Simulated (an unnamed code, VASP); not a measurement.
## Cu: VASP beside the unnamed code

```
Cu
1.0
     4.70909    0.00000    0.00000
     0.00000    4.70909    0.00000
     0.00000    0.00000    4.70909
Cu
8
Direct
  0.00000 0.00000 0.00000
  0.50000 0.50000 0.50000
  0.25000 0.00000 0.50000
  0.75000 0.00000 0.50000
  0.50000 0.25000 0.00000
  0.50000 0.75000 0.00000
  0.00000 0.50000 0.25000
  0.00000 0.50000 0.75000
```

Alike in both runs: functional BLYP; k mesh 6 × 6 × 6; occupations fermi-dirac, width 0.1 eV; no spin polarisation.

The unnamed code relaxed the structure, and its values are those at the end. VASP's run is a single point on that final structure, the one shown.

|  | VASP | unnamed code |
| --- | --- | --- |
| version | VASP 6.6.1 | unnamed code |
| potentials or method | VASP PAW PBE potentials, release 64 (Cu) | plane waves (420 eV) with PAW, scalar-relativistic |
| plane-wave cutoff (eV) | 520 | 420 |
| valence electrons in the cell | 88 | 152 |

The unnamed code gave:

```
pressure (GPa) : 0.0
```

What did VASP give for the same quantities?

Pressure (GPa): 0.6.

VASP's potentials were made for PBE, not for BLYP. VASP's potentials hold 88 valence electrons a cell and the unnamed code's 152, so a difference there can come from the potentials and not from the codes.

Cost of the runs:

- unnamed code: 19 s of wall time on 4 threads of an Arm Neoverse V2, started by `dft run input.yaml --threads 4 --pin off --max-ram 8192MiB --backend cpu --events-out ev --progress --plain --runs-dir out`.

Each run was timed once on a shared host, so it is rough. The unnamed code's time covers its whole relaxation, of 7 steps. The unnamed code was a development build.
